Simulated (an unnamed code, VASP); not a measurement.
**Ti2B3 in VASP and in the unnamed code**

```
CELL_PARAMETERS angstrom
3.31452 0.00000 0.00000
0.00000 3.31452 0.00000
0.00000 0.00000 4.54226
ATOMIC_POSITIONS crystal
Ti 0.00000 0.50000 0.50000
Ti 0.50000 0.00000 0.50000
B 0.50000 0.50000 0.00000
B 0.50000 0.50000 0.32733
B 0.50000 0.50000 0.67267
```

Alike in both runs: task relaxation of cell and atoms; functional PBE; k mesh 6 × 6 × 4; occupations gaussian, width 0.1 eV; no spin polarisation.

|  | VASP | unnamed code |
| --- | --- | --- |
| version | VASP 6.6.1 | unnamed code |
| potentials or method | VASP PAW PBE potentials, release 64 (Ti_sv, B) | scalar-relativistic, plane waves, PAW |
| plane-wave cutoff (eV) | 600 | 420 |
| valence electrons in the cell | 33 | 33 |

|  | VASP | unnamed code | unnamed code less VASP |
| --- | --- | --- | --- |
| gap on the k mesh at the Fermi level, each at its own relaxed structure (eV) | none | none | - |
| relaxed volume (Å³/atom) | 16.49 | 16.50 | +0.016 |
| relaxed length of the cell vector where the two differ most in proportion (Å) | 4.641 | 4.642 | +0.0016 |

A gap of «none» marks a metal or a gap that the smearing closes.

Noted on VASP's run: the volume moved by over 15 %.

Cost of the runs:

- unnamed code: 73 s of wall time on 1 thread of an Intel Xeon at 2.5 GHz (Skylake/Cascade Lake), started by `dft run input.yaml --threads 1 --pin off --max-ram 2560MiB --backend cpu --events-out ev --progress --plain --runs-dir out`.

Each run was timed once on a host shared with other jobs, which can slow it. The unnamed code's time covers its whole relaxation, of 13 steps. The unnamed code was a development build. These times show the scale of the cost.
